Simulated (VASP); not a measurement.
Al4Ni3Pd, 8 atoms in the cell. It takes space group P4/mmm (No. 123, tetragonal). Conventional cell: a = 4.144 Å, b = 4.144 Å, c = 5.946 Å, α = 90.00°, β = 90.00°, γ = 90.00°. Al (site symmetry 2mm) has 6 Ni at 2.51 to 2.59 Å and 2 Pd at 2.59 Å and 6 Al at 2.84 to 3.10 Å within 3.3 Å. Ni (site symmetry 4/mmm) has 8 Al at 2.51 Å and 6 Ni at 2.93 to 2.97 Å within 3.3 Å. Ni (site symmetry 4/mmm) has 8 Al at 2.59 Å and 4 Pd at 2.93 Å and 2 Ni at 2.97 Å within 3.4 Å. Ni (site symmetry 4/mmm) has 8 Al at 2.51 Å and 4 Ni at 2.93 Å and 2 Pd at 2.97 Å within 3.3 Å. Within 3.4 Å of Pd (site symmetry 4/mmm) lie 8 Al at 2.59 Å and 6 Ni at 2.93 to 2.97 Å. 

```yaml
Program: VASP 6.6.1
Task: single point
Functional: PBE
Potentials_or_basis: VASP PAW PBE potentials, release 64 (Al, Ni, Pd)
Cutoff: 520 eV
k_mesh: 4 × 4 × 4
Occupations: gaussian, width 0.1 eV
Spin: no spin polarisation
Dipole_correction: no
Further_INCAR_settings: ALGO = Normal; EDIFF = 1e-06; NBANDS = 36
```

Potentials or basis: VASP PAW PBE potentials, release 64 (Al, Ni, Pd).

Run with:

```console
$ cat potpaw_PBE.64/Al/POTCAR potpaw_PBE.64/Ni/POTCAR potpaw_PBE.64/Pd/POTCAR > POTCAR
$ mpirun -np 1 vasp_std > vasp.out
```

Hardware: 1 thread of Intel(R) Xeon(R) 6975P-C (Granite Rapids), with other jobs on the host.

**Question.** Estimate the wall time of this run.

**Answer.** It took 110 s on 1 thread of Intel(R) Xeon(R) 6975P-C (Granite Rapids), on a shared host, peak memory 0.23 GiB. Counts: scf iterations 18, k points 18.
